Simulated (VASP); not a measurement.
# InAs in VASP: further runs

Runs on InAs. Level: PBE+D3(BJ). Tasks: single point.

Program: VASP 6.6.1. These are calculated values, not measurements. Logs are shortened: lines on timing, memory, paths and dates and some standing lists are left out, and cuts for length are marked.

## Step 1: The cell of the first run

The cell holds a slab with vacuum, 4 atoms: a = 4.335 Å, b = 4.335 Å, c = 18.839 Å, α = 90.00°, β = 90.00°, γ = 120.00°.

## Step 2: Single point, PBE+D3(BJ) (layers slid over each other)

Contents of INCAR:

```
SYSTEM = InAs
PREC = Accurate
ENCUT = 400
EDIFF = 1E-6
ISMEAR = 0
SIGMA = 0.05
LREAL = .FALSE.
LASPH = .TRUE.
NELM = 120
ALGO = Normal
ISIF = 2
LWAVE = .FALSE.
LCHARG = .FALSE.
LDIPOL = .TRUE.
IDIPOL = 3
DIPOL = 0.5 0.5 0.388
GGA = PE
IVDW = 12
NBANDS = 26
GGA_COMPAT = .FALSE.
NELMDL = -8
```

Contents of KPOINTS:

```
Automatic mesh
0
G
  6 6 1
  0 0 0
```

Contents of POSCAR:

```
InAs
1.0
    4.3353547912      0.0000000000      0.0000000000
   -2.1676773956      3.7545273836      0.0000000000
    0.0000000000      0.0000000000     18.8390652132
In As
2 2
Direct
    0.3333333333      0.6666666667      0.2744049425
    1.0000000000      1.0000000000      0.5376628351
    0.6666666667      0.3333333333      0.2388653550
    0.6666666667      1.3333333333      0.5021232476
```

Potentials or basis: VASP PAW PBE potentials, release 64 (In_d, As).

Command:

```console
$ cat potpaw_PBE.64/In_d/POTCAR potpaw_PBE.64/As/POTCAR > POTCAR
$ mpirun -np 1 vasp_std > vasp.out
```

OUTCAR:

```text
SYSTEM = InAs
   PREC = Accurate
   ENCUT = 400
   EDIFF = 1E-6
   ISMEAR = 0
   LREAL = .FALSE.
   LASPH = .TRUE.
   NELM = 120
   ISIF = 2
   GGA = PE
   IVDW = 12
   NELMDL = -8
 IVDW          = 12

 ion  position               nearest neighbor table
   1  0.333  0.667  0.274-   3 2.59   3 2.59   3 2.59
   2  0.000  0.000  0.538-   4 2.59   4 2.59   4 2.59
   3  0.667  0.333  0.239-   1 2.59   1 2.59   1 2.59
   4  0.667  0.333  0.502-   2 2.59   2 2.59   2 2.59

  LATTYP: Found a hexagonal cell.
 ALAT       =     4.3353547912
 C/A-ratio  =     4.3454494777

  Lattice vectors:

 A1 = (   4.3353547912,   0.0000000000,   0.0000000000)
 A2 = (  -2.1676773956,   3.7545273836,   0.0000000000)
 A3 = (   0.0000000000,   0.0000000000,  18.8390652132)

Analysis of symmetry for initial positions (statically):
=====================================================================
 Subroutine PRICEL returns:
 Original cell was already a primitive cell.

 Routine SETGRP: Setting up the symmetry group for a
 hexagonal supercell.

 Subroutine GETGRP returns: Found  6 space group operations
 (whereof  6 operations were pure point group operations)
 out of a pool of 24 trial point group operations.

The static configuration has the point symmetry C_3v.

Analysis of symmetry for dynamics (positions and initial velocities):
=====================================================================
 Subroutine PRICEL returns:
 Original cell was already a primitive cell.

 Routine SETGRP: Setting up the symmetry group for a
 hexagonal supercell.

 Subroutine GETGRP returns: Found  6 space group operations
 (whereof  6 operations were pure point group operations)
 out of a pool of 24 trial point group operations.

The dynamic configuration has the point symmetry C_3v.

 Subroutine INISYM returns: Found  6 space group operations
 (whereof  6 operations are pure point group operations),
 and found     1 'primitive' translations

----------------------------------------------------------------------------------------

                                     Primitive cell

  volume of cell :     306.6474

  direct lattice vectors                    reciprocal lattice vectors
     4.335354791  0.000000000  0.000000000     0.230661629  0.133172554  0.000000000
    -2.167677396  3.754527384  0.000000000     0.000000000  0.266345108  0.000000000
     0.000000000  0.000000000 18.839065213     0.000000000  0.000000000  0.053081190

  length of vectors
     4.335354791  4.335354791 18.839065213     0.266345108  0.266345108  0.053081190

  position of ions in fractional coordinates (direct lattice)
     0.333333333  0.666666667  0.274404942
     0.000000000  0.000000000  0.537662835
     0.666666667  0.333333333  0.238865355
     0.666666667  0.333333333  0.502123248

  ion indices of the primitive-cell ions
   primitive index   ion index
                 1           1
                 2           2
                 3           3
                 4           4

----------------------------------------------------------------------------------------

 KPOINTS: Automatic mesh

Automatic generation of k-mesh.
 Grid dimensions read from file:
 generate k-points for:    6    6    1

 Generating k-lattice:

  Cartesian coordinates                     Fractional coordinates (reciprocal lattice)
     0.038443605  0.022195426  0.000000000     0.166666667 -0.000000000  0.000000000
     0.000000000  0.044390851  0.000000000     0.000000000  0.166666667  0.000000000
     0.000000000  0.000000000  0.053081190     0.000000000  0.000000000  1.000000000

  Length of vectors
     0.044390851  0.044390851  0.053081190

  Shift w.r.t. Gamma in fractional coordinates (k-lattice)
     0.000000000  0.000000000  0.000000000

 Subroutine IBZKPT returns following result:
 ===========================================

 Found      7 irreducible k-points:

 Following reciprocal coordinates:
            Coordinates               Weight
  0.000000  0.000000  0.000000      1.000000
  0.166667  0.000000  0.000000      6.000000
  0.333333  0.000000  0.000000      6.000000
  0.500000  0.000000  0.000000      3.000000
  0.166667  0.166667  0.000000      6.000000
  0.333333  0.166667  0.000000     12.000000
  0.333333  0.333333  0.000000      2.000000
   k-points           NKPTS =      7   k-points in BZ     NKDIM =      7   number of bands    NBANDS=     26
   number of dos      NEDOS =    301   number of ions     NIONS =      4
   total plane-waves  NPLWV =  98784
   dimension x,y,z NGX =    28 NGY =   28 NGZ =  126
   dimension x,y,z NGXF=    56 NGYF=   56 NGZF=  252
   ions per type =               2   2
   NGX,Y,Z   is equivalent  to a cutoff of  10.74, 10.74, 11.12 a.u.
   NGXF,Y,Z  is equivalent  to a cutoff of  21.47, 21.47, 22.24 a.u.
 SYSTEM =  InAs
   PREC   = accura    normal or accurate (medium, high low for compatibility)
   ISTART =      0    job   : 0-new  1-cont  2-samecut
   ICHARG =      2    charge: 1-file 2-atom 10-const
   ISPIN  =      1    spin polarized calculation?
   LNONCOLLINEAR =      F non collinear calculations
   LSORBIT =      F    spin-orbit coupling
   LASPH  =      T    aspherical Exc in radial PAW
   ENCUT  =  400.0 eV  29.40 Ry    5.42 a.u.   7.07  7.07 30.72*2*pi/ulx,y,z
   NELM   =    120;   NELMIN=  2; NELMDL= -8     # of ELM steps
   EDIFF  = 0.1E-05   stopping-criterion for ELM
   LREAL  =      F    real-space projection
   EDIFFG = 0.1E-04   stopping-criterion for IOM
   NSW    =      0    number of steps for IOM
   IBRION =     -1    ionic relax: 0-MD 1-quasi-New 2-CG
   NFREE  =      0    steps in history (QN), initial steepest desc. (CG)
   ISIF   =      2    stress and relaxation
   ISYM   =      2    0-nonsym 1-usesym 2-fastsym
   POTIM  = 0.5000    time-step for ionic-motion
   TEBEG  =    0.0;   TEEND  =   0.0 temperature during run
   PSTRESS=    0.0 pullay stress
   NELECT =      36.0000    total number of electrons
   NUPDOWN=      -1.0000    fix difference up-down
   EMIN   =  10.00;   EMAX   =-10.00  energy-range for DOS
   EFERMI =   0.00;   METHOD = LEGACY
   ISMEAR =     0;   SIGMA  =   0.05  broadening in eV -4-tet -1-fermi 0-gaus
   EFERMI_NEDOS =   21; number of points for ismear=-14 and -15
   IALGO  =     38    algorithm
   IMIX   =      4    mixing-type and parameters
     AMIX     =   0.40;   BMIX     =  1.00
     AMIX_MAG =   1.60;   BMIX_MAG =  1.00
  volume/ion in A,a.u.               =      76.66       517.34
  Fermi-wavevector in a.u.,A,eV,Ry     =   0.801609  1.514821  8.742790  0.642577
  Thomas-Fermi vector in A             =   1.909129
   LORBIT       =      0    0 simple, 1 ext, 2 COOP (PROOUT), +10 PAW based schemes
   GGA     = PE    functional components
   LHFCALC =     F    Hartree Fock is set to
   AEXX    =    0.0000 exact exchange contribution
   IVDW    =    12    specifies the selected vdW correction
   LEPSILON=     F    determine dielectric tensor
   LRPA    =     F    only Hartree local field effects (RPA)
 non-spin polarized calculation
 Gauss-broadening in eV      SIGMA  =   0.05
  energy-cutoff  :      400.00
  volume of cell :      306.65
 maximum number of plane-waves:      5613
   NGX = 15   NGY = 15   NGZ = 61

 number of electron      36.0000003 magnetization

 dipolmoment           0.000000      0.000000     -0.149148 electrons x Angstroem

 Free energy of the ion-electron system (eV)
  ---------------------------------------------------
  ext. energy  EPLUGINS =         0.00000000
  ---------------------------------------------------
  free energy    TOTEN  =       -13.81727070 eV

  energy without entropy =      -13.81668388  energy(sigma->0) =      -13.81697729

 E-fermi :  -1.3108     XC(G=0):  -4.2318

 val. band max:       -1.3838784424   @ k =   0.3333   0.3333   0.0000
 cond. band min:      -1.2580363901   @ k =   0.0000   0.0000   0.0000
 fundamental gap:      0.1258420523
 Fermi energy:        -1.3108129357

 k-point     1 :       0.0000    0.0000    0.0000
  band No.  band energies     occupation
      1     -16.1960      2.00000
      2     -16.0824      2.00000
      3     -16.0824      2.00000
      4     -15.9969      2.00000
      5     -15.9969      2.00000
      6     -15.4776      2.00000
[... 18 lines left out ...]
     25       3.0166      0.00000
     26       3.6054      0.00000

 k-point     2 :       0.1667    0.0000    0.0000
  band No.  band energies     occupation
      1     -16.1920      2.00000
      2     -16.0915      2.00000
      3     -16.0776      2.00000
      4     -16.0011      2.00000
      5     -15.9883      2.00000
      6     -15.4734      2.00000
[... 18 lines left out ...]
     25       3.4261      0.00000
     26       3.6514      0.00000

 k-point     3 :       0.3333    0.0000    0.0000
  band No.  band energies     occupation
      1     -16.1961      2.00000
      2     -16.0982      2.00000
      3     -16.0717      2.00000
      4     -16.0087      2.00000
      5     -15.9673      2.00000
      6     -15.4770      2.00000
[... 18 lines left out ...]
     25       4.4252      0.00000
     26       4.9721      0.00000

 k-point     4 :       0.5000    0.0000    0.0000
  band No.  band energies     occupation
      1     -16.2039      2.00000
      2     -16.0963      2.00000
      3     -16.0701      2.00000
      4     -16.0120      2.00000
      5     -15.9552      2.00000
      6     -15.4845      2.00000
[... 18 lines left out ...]
     25       4.8120      0.00000
     26       5.2768      0.00000

 k-point     5 :       0.1667    0.1667    0.0000
  band No.  band energies     occupation
      1     -16.1908      2.00000
      2     -16.0994      2.00000
      3     -16.0735      2.00000
      4     -16.0057      2.00000
      5     -15.9749      2.00000
      6     -15.4719      2.00000
[... 18 lines left out ...]
     25       3.4659      0.00000
     26       4.3656      0.00000

 k-point     6 :       0.3333    0.1667    0.0000
  band No.  band energies     occupation
      1     -16.1957      2.00000
      2     -16.0986      2.00000
      3     -16.0729      2.00000
      4     -16.0092      2.00000
      5     -15.9618      2.00000
      6     -15.4763      2.00000
[... 18 lines left out ...]
     25       4.4693      0.00000
     26       4.7490      0.00000

 k-point     7 :       0.3333    0.3333    0.0000
  band No.  band energies     occupation
      1     -16.1913      2.00000
      2     -16.0989      2.00000
      3     -16.0753      2.00000
      4     -16.0073      2.00000
      5     -15.9641      2.00000
      6     -15.4718      2.00000
[... 18 lines left out ...]
     25       4.3501      0.00000
     26       5.1838      0.00000

------------------------ aborting loop because EDIFF is reached ----------------------------------------

 vacuum level on the upper side and lower side of the slab       (xc-potential included)        -0.809         0.795

 Edisp (eV)   -0.67555

 E8    (eV) :    -0.3200

  FORCE on cell =-STRESS in cart. coord.  units (eV):
  Direction    XX          YY          ZZ          XY          YZ          ZX
  --------------------------------------------------------------------------------------
  -------------------------------------------------------------------------------------
  Total      -0.06000    -0.06000    -0.44458    -0.00000     0.00000     0.00000
  in kB      -0.31350    -0.31350    -2.32283    -0.00000     0.00000     0.00000
  external pressure =       -0.98 kB  Pullay stress =        0.00 kB

 VOLUME and BASIS-vectors are now :
 -----------------------------------------------------------------------------
  energy-cutoff  :      400.00
  volume of cell :      306.65
      direct lattice vectors                 reciprocal lattice vectors
     4.335354791  0.000000000  0.000000000     0.230661629  0.133172554  0.000000000
    -2.167677396  3.754527384  0.000000000     0.000000000  0.266345108  0.000000000
     0.000000000  0.000000000 18.839065213     0.000000000  0.000000000  0.053081190

 POSITION                                       TOTAL-FORCE (eV/Angst)
 -----------------------------------------------------------------------------------
     -0.00000      2.50302      5.16953         0.000000     -0.000000      0.096595
      0.00000      0.00000     10.12907         0.000000     -0.000000      0.004637
      2.16768      1.25151      4.50000        -0.000000      0.000000     -0.003884
      2.16768      1.25151      9.45953         0.000000      0.000000     -0.097349
 -----------------------------------------------------------------------------------
    total drift:                               -0.000001      0.000001     -0.001122

  FREE ENERGIE OF THE ION-ELECTRON SYSTEM (eV)
  ---------------------------------------------------
  free  energy   TOTEN  =       -14.4928244712 eV

  energy  without entropy=      -14.4922376558  energy(sigma->0) =      -14.49253106

 vacuum level on the upper side and lower side of the slab         2.396         4.073
```

Run time: 57 s. Hardware: 1 thread of Intel Xeon 8481C, shared host; peak memory 0.31 GiB.

What came out:

* Free energy: -14.4928 eV
* Largest force: 0.097 eV/Å
* Band gap on the k mesh: 0.13 eV
* Dispersion energy per atom: -0.169 eV

Forces on the atoms (eV/Å):
```
In   0.000  0.000  0.097
In   0.000  0.000  0.005
As   0.000  0.000 -0.004
As   0.000  0.000 -0.097
```

Caveat: the cell differs from its parent crystal (layers slid over each other); semilocal functionals underestimate gaps, and a narrow one can read as zero; spin-orbit coupling is left out, which moves the levels of the heavy elements.

(Part 1 of 2 ends here.)
